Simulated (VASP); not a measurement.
# Zn14Cu (a cell with a defect) in VASP: notebook

Zn14Cu (a cell with a defect) is run at these levels: PBE; tasks: single point.

Everything below comes from runs of VASP 6.6.1. Logs are shortened: lines on timing, memory, paths and dates and some standing lists are left out, and cuts for length are marked.

### Step 1. The cell of the first run

The cell holds a defect, 15 atoms: a = 6.805 Å, b = 6.805 Å, c = 6.805 Å, α = 109.47°, β = 109.47°, γ = 109.47°.

### Step 2. Single point, PBE

Input file INCAR:

```
PREC = Accurate
ENCUT = 520
EDIFF = 1E-6
ISMEAR = 0
SIGMA = 0.1
LREAL = Auto
LASPH = T
NELM = 80
ALGO = Normal
ISIF = 2
LWAVE = F
LCHARG = F
GGA = PE
NBANDS = 102
```

Input file KPOINTS:

```
Automatic mesh
0
Gamma
  4 4 4
  0.5 0.5 0.5
```

Input file POSCAR:

```
Zn14Cu
1.0
    3.9288069991      3.9288069991      3.9288069991
   -3.9288069991      3.9288069991     -3.9288069991
   -3.9288069991     -3.9288069991      3.9288069991
Cu Zn
1 14
Direct
    0.0000000000      0.0101936797     -0.0101936797
    0.2401913609      0.7571901599      0.0104770990
    0.0000000000      0.5031718281      0.4968281721
    0.2455097693      0.4963793081      0.2479052802
    0.5074396631      0.5020798936      0.0053597695
    0.0000000000      0.2523095434      0.7476904568
    0.2401913609      0.2297142619      0.4830012012
    0.4970480862      0.2471393989      0.2499086874
    0.7544902309      0.2508695388      0.0023955109
    0.2455097693     -0.0023955109      0.7491304614
    0.4925603371     -0.0053597695      0.4979201067
    0.7598086393     -0.0104770990      0.2428098403
    0.5029519140      0.7500913129      0.7528606014
    0.7544902309      0.7520947200      0.5036206921
    0.7598086393      0.5169987990      0.7702857383
```

Potentials or basis: VASP PAW PBE potentials, release 64 (Cu, Zn).

The run is started by

```
> cat potpaw_PBE.64/Cu/POTCAR potpaw_PBE.64/Zn/POTCAR > POTCAR
> mpirun -np 1 vasp_std > vasp.out
```

OUTCAR:

```text
PREC = Accurate
   ENCUT = 520
   EDIFF = 1E-6
   ISMEAR = 0
   LREAL = Auto
   LASPH = T
   NELM = 80
   ISIF = 2
   GGA = PE

 ion  position               nearest neighbor table
   1  0.000  0.010  0.990-   6 2.69  14 2.70   9 2.70  10 2.70   4 2.70   2 2.75  12 2.75  15 2.75
                             7 2.75  13 2.76   8 2.76
   2  0.240  0.757  0.010-  15 2.67  11 2.71   8 2.72   1 2.75   4 2.77  10 2.79   6 2.81   3 2.86
                            13 2.89  12 2.90   5 2.90
   3  0.000  0.503  0.497-  14 2.75  10 2.75   4 2.75   9 2.75   6 2.79   8 2.79  13 2.79   2 2.86
                            15 2.86   7 2.86  12 2.86
   4  0.246  0.496  0.248-   1 2.70   9 2.73   3 2.75  11 2.77   2 2.77   6 2.78   8 2.78   7 2.79
                             5 2.80  13 2.81  14 2.83
   5  0.507  0.502  0.005-  15 2.71  12 2.71   9 2.77  14 2.77   8 2.78  13 2.78  10 2.80   4 2.80
                             6 2.82   7 2.90   2 2.90
   6  0.000  0.252  0.748-   1 2.69   9 2.78   4 2.78  14 2.78  10 2.78   3 2.79  15 2.81   2 2.81
                             7 2.81  12 2.81  11 2.82   5 2.82
   7  0.240  0.230  0.483-  12 2.67  11 2.71   8 2.72   1 2.75  10 2.77   4 2.79   6 2.81   3 2.86
                            13 2.89  15 2.90   5 2.90
   8  0.497  0.247  0.250-   2 2.72   7 2.72   1 2.76   5 2.78  11 2.78  10 2.78   4 2.78   3 2.79
                            14 2.81   9 2.81  15 2.89  12 2.89
   9  0.754  0.251  0.002-   1 2.70   4 2.73   3 2.75   5 2.77  15 2.77   6 2.78  13 2.78  12 2.79
                            11 2.80   8 2.81  10 2.83
  10  0.246  0.998  0.749-   1 2.70  14 2.73   3 2.75  11 2.77   7 2.77   6 2.78   8 2.78   2 2.79
                             5 2.80  13 2.81   9 2.83
  11  0.493  0.995  0.498-   7 2.71   2 2.71   4 2.77  10 2.77  13 2.78   8 2.78   9 2.80  14 2.80
                             6 2.82  15 2.90  12 2.90
  12  0.760  0.990  0.243-   7 2.67   5 2.71  13 2.72   1 2.75  14 2.77   9 2.79   6 2.81   3 2.86
                             8 2.89   2 2.90  11 2.90
  13  0.503  0.750  0.753-  12 2.72  15 2.72   1 2.76  11 2.78   5 2.78   9 2.78  14 2.78   3 2.79
                            10 2.81   4 2.81   2 2.89   7 2.89
  14  0.754  0.752  0.504-   1 2.70  10 2.73   3 2.75   5 2.77  12 2.77   6 2.78  13 2.78  15 2.79
                            11 2.80   8 2.81   4 2.83
  15  0.760  0.517  0.770-   2 2.67   5 2.71  13 2.72   1 2.75   9 2.77  14 2.79   6 2.81   3 2.86
                             8 2.89   7 2.90  11 2.90

  LATTYP: Found a body centered cubic cell.
 ALAT       =     7.8576139982

  Lattice vectors:

 A1 = (   3.9288069991,   3.9288069991,   3.9288069991)
 A2 = (  -3.9288069991,   3.9288069991,  -3.9288069991)
 A3 = (  -3.9288069991,  -3.9288069991,   3.9288069991)

[... 162 lines left out ...]
     AMIX_MAG =   1.60;   BMIX_MAG =  1.00
  volume/ion in A,a.u.               =      16.17       109.13
  Fermi-wavevector in a.u.,A,eV,Ry     =   1.479376  2.795615 29.777064  2.188552
  Thomas-Fermi vector in A             =   2.593541
   LORBIT       =      0    0 simple, 1 ext, 2 COOP (PROOUT), +10 PAW based schemes
   GGA     = PE    functional components
   LHFCALC =     F    Hartree Fock is set to
   AEXX    =    0.0000 exact exchange contribution
   IVDW    =     0    specifies the selected vdW correction
   LEPSILON=     F    determine dielectric tensor
   LRPA    =     F    only Hartree local field effects (RPA)
 non-spin polarized calculation
 Gauss-broadening in eV      SIGMA  =   0.10
  energy-cutoff  :      520.00
  volume of cell :      242.57
 maximum number of plane-waves:      6564
 NGX is ok and might be reduce to    54

 number of electron     179.0000016 magnetization

 Free energy of the ion-electron system (eV)
  ---------------------------------------------------
  ext. energy  EPLUGINS =         0.00000000
  ---------------------------------------------------
  free energy    TOTEN  =       -18.59010470 eV

  energy without entropy =      -18.56919328  energy(sigma->0) =      -18.57964899

 E-fermi :   2.7444     XC(G=0): -11.1782

 val. band max:        2.7236186329   @ k =   0.3750  -0.3750   0.3750
 cond. band min:       2.7495719802   @ k =  -0.3750  -0.3750   0.1250
 fundamental gap:      0.0259533472
 Fermi energy:         2.7444458526

 k-point     1 :       0.1250    0.1250    0.1250
  band No.  band energies     occupation
      1      -6.6574      2.00000
      2      -5.3185      2.00000
      3      -5.3051      2.00000
      4      -5.2927      2.00000
      5      -5.2602      2.00000
      6      -5.2341      2.00000
[... 1549 lines left out ...]
    100       5.9517      0.00000
    101       6.1407      0.00000
 [bands above 101 left out]

------------------------ aborting loop because EDIFF is reached ----------------------------------------

  FORCE on cell =-STRESS in cart. coord.  units (eV):
  Direction    XX          YY          ZZ          XY          YZ          ZX
  --------------------------------------------------------------------------------------
  -------------------------------------------------------------------------------------
  Total       -5.0751487     -4.7690796     -4.7690796      0.0000000     -0.0220122     -0.0000000
  in kB      -33.5210244    -31.4994578    -31.4994578      0.0000000     -0.1453889     -0.0000000
  external PRESSURE =     -32.1733133 kB  Pullay stress =       0.0000000 kB

 VOLUME and BASIS-vectors are now :
 -----------------------------------------------------------------------------
  energy-cutoff  :      520.00
  volume of cell :      242.57
      direct lattice vectors                 reciprocal lattice vectors
     3.928806999  3.928806999  3.928806999     0.000000000  0.127265096  0.127265096
    -3.928806999  3.928806999 -3.928806999    -0.127265096  0.127265096  0.000000000
    -3.928806999 -3.928806999  3.928806999    -0.127265096  0.000000000  0.127265096

 POSITION                                       TOTAL-FORCE (eV/Angst)
 -----------------------------------------------------------------------------------
     -3.92881     -3.84871      3.84871        -0.000000     -0.005417      0.005417
     -2.07235      3.87736     -1.99003         0.003022     -0.000802      0.002883
     -3.92881      0.02492     -0.02492        -0.000000      0.001378     -0.001378
     -1.95959      1.94077     -0.01165        -0.004227      0.002931      0.001005
      0.00000      3.94515      0.04211        -0.000000     -0.000969      0.006523
     -3.92881     -1.94626      1.94626        -0.000000      0.008903     -0.008903
     -1.85646     -0.05145      1.93878        -0.003022     -0.000802      0.002883
     -0.00000      1.94193      1.96369         0.000000      0.013198      0.007052
      1.96922      3.94045      1.98804        -0.004227     -0.001005     -0.002931
     -5.89802      1.94077     -0.01165         0.004227      0.002931      0.001005
     -3.92881      3.88669     -0.01634         0.000000     -0.006523      0.000969
     -1.85646      5.91883      0.05145        -0.003022     -0.002883      0.000802
     -3.92881      1.96512      1.98688        -0.000000     -0.007052     -0.013198
     -1.96922      3.94045      1.98804         0.004227     -0.001005     -0.002931
     -2.07235      1.99003      3.98026         0.003022     -0.002883      0.000802
 -----------------------------------------------------------------------------------
    total drift:                               -0.000006      0.001282     -0.001276

  FREE ENERGIE OF THE ION-ELECTRON SYSTEM (eV)
  ---------------------------------------------------
  free  energy   TOTEN  =       -18.5901046972 eV

  energy  without entropy=      -18.5691932753  energy(sigma->0) =      -18.57964899
```

OSZICAR:

```text
N       E                     dE             d eps       ncg     rms          rms(c)
DAV:   1     0.159150769667E+04    0.15915E+04   -0.82106E+04  3060   0.274E+03
DAV:   2     0.188621697069E+03   -0.14029E+04   -0.13716E+04  3060   0.627E+02
DAV:   3    -0.116934596824E+02   -0.20032E+03   -0.19431E+03  3066   0.209E+02
DAV:   4    -0.205801835515E+02   -0.88867E+01   -0.86540E+01  3392   0.484E+01
DAV:   5    -0.207502402535E+02   -0.17006E+00   -0.16845E+00  3268   0.648E+00    0.132E+01
DAV:   6    -0.204252388747E+02    0.32500E+00   -0.30940E+01  3552   0.583E+01    0.102E+01
DAV:   7    -0.185422872242E+02    0.18830E+01   -0.70614E+00  3442   0.680E+01    0.579E+00
DAV:   8    -0.186832908408E+02   -0.14100E+00   -0.23634E+00  4432   0.117E+01    0.322E+00
DAV:   9    -0.186307740034E+02    0.52517E-01   -0.10384E+00  4188   0.127E+01    0.153E+00
DAV:  10    -0.185876180135E+02    0.43156E-01   -0.20078E-01  4060   0.652E+00    0.103E-01
DAV:  11    -0.185900933323E+02   -0.24753E-02   -0.25317E-02  3234   0.660E-01    0.858E-02
DAV:  12    -0.185900826256E+02    0.10707E-04   -0.40331E-04  3818   0.267E-01    0.445E-02
DAV:  13    -0.185901141747E+02   -0.31549E-04   -0.18426E-04  3348   0.180E-01    0.219E-02
DAV:  14    -0.185901058629E+02    0.83118E-05   -0.70935E-05  3296   0.139E-01    0.859E-03
DAV:  15    -0.185901055192E+02    0.34371E-06   -0.13036E-05  3360   0.345E-02    0.681E-03
DAV:  16    -0.185901046972E+02    0.82200E-06   -0.25010E-06  2004   0.202E-02
   1 F= -.18590105E+02 E0= -.18579649E+02  d E =-.209114E-01
```

Run time: 9.9 min. Hardware: 1 thread of AMD EPYC 9R45 (Zen 5), shared host; peak memory 0.49 GiB.

Results:

```yaml
Free_energy: -18.5901 eV
Pressure: -3.2 GPa
Largest_force: 0.015 eV/Å
Band_gap_on_the_k_mesh: zero (an odd number of electrons rules out a gap without spin polarisation)
```

Forces in eV/Å, atoms in the order of the input:
```
Cu   0.000 -0.005  0.005
Zn   0.003 -0.001  0.003
Zn   0.000  0.001 -0.001
Zn  -0.004  0.003  0.001
Zn   0.000 -0.001  0.007
Zn   0.000  0.009 -0.009
Zn  -0.003 -0.001  0.003
Zn   0.000  0.013  0.007
Zn  -0.004 -0.001 -0.003
Zn   0.004  0.003  0.001
Zn   0.000 -0.007  0.001
Zn  -0.003 -0.003  0.001
Zn   0.000 -0.007 -0.013
Zn   0.004 -0.001 -0.003
Zn   0.003 -0.003  0.001
```

### Step 3. Single point, PBE

Input file INCAR:

```
SYSTEM = Zn14Cu
PREC = Accurate
ENCUT = 520
EDIFF = 1E-7
ISMEAR = 0
SIGMA = 0.1
LREAL = Auto
LASPH = .True.
NELM = 100
ALGO = Normal
ISIF = 2
LWAVE = .False.
LCHARG = .False.
GGA = PE
NBANDS = 102
```

KPOINTS is that of step 2.

Input file POSCAR:

```
Zn14Cu
1.0
    3.9288069991      3.9288069991      3.9288069991
   -3.9288069991      3.9288069991     -3.9288069991
   -3.9288069991     -3.9288069991      3.9288069991
Cu Zn
1 14
Direct
    0.0000000000     -0.0532279901      0.0532279901
    0.2473516770      0.7391864759     -0.0074103920
    0.0000000000      0.5091791224      0.4908208778
    0.2422858899      0.4927173823      0.2449848008
    0.5250443711      0.5123093347      0.0127350364
    0.0000000000      0.2426464319      0.7573535683
    0.2473516770      0.2547620691      0.5081652014
    0.4783047374      0.2394869486      0.2388177888
    0.7577141103      0.2504314924      0.0026989109
    0.2422858899     -0.0026989109      0.7495685079
    0.4749556291     -0.0127350364      0.4876906655
    0.7526483232      0.0074103920      0.2608135244
    0.5216952628      0.7611822115      0.7605130516
    0.7577141103      0.7550151994      0.5072826180
    0.7526483232      0.4918347988      0.7452379312
```

Potentials or basis: VASP PAW PBE potentials, release 64 (Cu, Zn).

The run is started by

```
> cat potpaw_PBE.64/Cu/POTCAR potpaw_PBE.64/Zn/POTCAR > POTCAR
> mpirun -np 1 vasp_std > vasp.out
```

Wall time 11 min (1 thread of AMD EPYC 9R45 (Zen 5), shared host); peak memory 0.49 GiB.

Results (log left out):

```
Free energy            : -18.3353 eV
Pressure               : -2.9 GPa
Largest force          : 0.419 eV/Å
Band gap on the k mesh : zero (an odd number of electrons rules out a gap without spin polarisation)
```

Forces on the atoms (eV/Å):
```
Cu   0.000  0.296 -0.296
Zn  -0.035 -0.031  0.022
Zn   0.000 -0.025  0.025
Zn   0.009 -0.018  0.029
Zn   0.000 -0.035  0.006
Zn   0.000 -0.003  0.003
Zn   0.035 -0.031  0.022
Zn   0.000  0.016  0.045
Zn   0.009 -0.029  0.018
Zn  -0.009 -0.018  0.029
Zn   0.000 -0.006  0.035
Zn   0.035 -0.022  0.031
Zn   0.000 -0.045 -0.016
Zn  -0.009 -0.029  0.018
Zn  -0.035 -0.022  0.031
```

Stress tensor (GPa, compression positive):
```
-2.27  0.00  0.00
 0.00 -3.22 -0.17
 0.00 -0.17 -3.22
```

Levels at points of the mesh, in eV from the Fermi level:
```tsv
k point	band 87	band 88	band 89	band 90	band 91	band 92	band 93	band 94
(0.12, 0.12, 0.12)	-1.34	-1.27	-1.19	-1.04	-0.47	1.14	1.41	1.77
```

The gap in the log of VASP goes by the Fermi energy; the results here count the filled bands.